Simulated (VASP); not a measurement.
Write the native input for VASP 6.6.1 that does the following.

* Task: single point
* Functional: LDA
* Potentials or basis: VASP PAW LDA potentials, release 64 (Mn_pv, Au)
* Cutoff: 500 eV
* k mesh: 8 × 8 × 8
* Occupations: fermi-dirac, width 0.025 eV
* Spin: collinear spin, antiferromagnetic start
* Starting moments: [3.9, -3.9, 0.0, 0.0] μB
* Dipole correction: no
* Further INCAR settings: ALGO = Normal; EDIFF = 1e-06; NBANDS = 36

The structure of MnAu lies in POSCAR:

```
MnAu
1.0
    3.1887250000     -3.1887250000      0.0000000000
    3.1887250000      3.1887250000      0.0000000000
    3.1887250000      0.0000000000      3.3098630000
Mn Au
2 2
Direct
    0.7500000000      0.2500000000      0.5000000000
    0.2500000000      0.7500000000      0.5000000000
    0.0000000000      0.0000000000      0.0000000000
    0.5000000000      0.5000000000      0.0000000000
```

These files were run (other wordings do the same):

INCAR

```
  PREC = Accurate
  ENCUT = 500
  EDIFF = 1E-6
  ISMEAR = -1
  SIGMA = 0.025
  LREAL = F
  LASPH = T
  NELM = 200
  ALGO = Normal
  ISIF = 2
  LWAVE = F
  LCHARG = T
  ISPIN = 2
  MAGMOM = 3.9 -3.9 0 0
  LORBIT = 11
  LMAXMIX = 4
  LELF = T
  LVHAR = T
  NBANDS = 36
  GGA_COMPAT = F
```

KPOINTS

```
regular mesh
0
Gamma
  8 8 8
```

Potentials or basis: VASP PAW LDA potentials, release 64 (Mn_pv, Au).

Run with:

```console
$ cat potpaw_LDA.64/Mn_pv/POTCAR potpaw_LDA.64/Au/POTCAR > POTCAR
$ mpirun -np 1 vasp_std > vasp.out
```

Results of the run:

```json
{"Pressure": "-14.9 GPa", "Band gap on the k mesh": "zero (filled and empty bands overlap)", "Net moment": "0.00 μB per cell", "Site moments": "Mn +3.77, -3.77; Au +0.00 μB", "Valence electrons inside the program's atomic spheres": "Mn 11.41; Au 9.69"}
```

Caveat: the cell stands under tension; the antiferromagnetic order is the one typed at the start, and another may lie lower; spin-orbit coupling is left out, which moves the levels of the heavy elements.

It took 7.2 min on 1 thread of Oxide Virtual Turin-like Processor, on a shared host, peak memory 0.28 GiB.
